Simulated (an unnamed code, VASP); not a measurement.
One calculation of BaTiO3, two programs

```
CELL_PARAMETERS angstrom
3.95574 0.00000 0.00000
0.00000 3.95574 0.00000
0.00000 0.00000 4.04332
ATOMIC_POSITIONS crystal
Ba 0.00000 0.00000 0.99812
Ti 0.50000 0.50000 0.48294
O 0.50000 0.50000 0.02778
O 0.50000 0.00000 0.51708
O 0.00000 0.50000 0.51708
```

Alike in both runs: task single point; functional PBEsol; k mesh 8 × 8 × 8; occupations gaussian, width 0.02 eV; no spin polarisation.

```csv
,VASP,unnamed code
version,VASP 6.6.1,unnamed code
potentials or method,"VASP PAW PBE potentials, release 64 (Ba_sv, Ti_sv, O_h)","scalar-relativistic, plane waves, PAW"
plane-wave cutoff (eV),1340,420
valence electrons in the cell,40,40
```

The unnamed code gave:

* gap on the k mesh at the Fermi level (eV): 1.85
* least direct gap on the mesh (eV): 2.22
* pressure (GPa): 0.0
* rms of the force components (eV/Å): 0.001

Q: What did VASP give for the same quantities?

A: gap on the k mesh at the Fermi level (eV): 1.79; least direct gap on the mesh (eV): 2.19; pressure (GPa): 1.8; rms of the force components (eV/Å): 0.015.

VASP's potentials were made for PBE, not for PBEsol. Atom by atom the forces differ by 0.014 eV/Å (rms over components).

Neither program's run includes spin-orbit coupling.

Cost of the runs:

|  | VASP | unnamed code |
| --- | --- | --- |
| wall time | not given | 8.7 s |
| run on | 1 core | 4 threads |
| processor | Intel Xeon Platinum 8175M (Skylake/Cascade Lake) | Arm Neoverse V1 |
| launch command | `mpirun -np 1 vasp_std > vasp.out` | `dft run input.yaml --threads 4 --pin off --max-ram 10240MiB --backend cpu --events-out ev --progress --plain --runs-dir out` |

Each run was timed once on a shared host, so it is rough. A time includes anything else that the run computed. The unnamed code was a development build. These times show the scale of the cost.
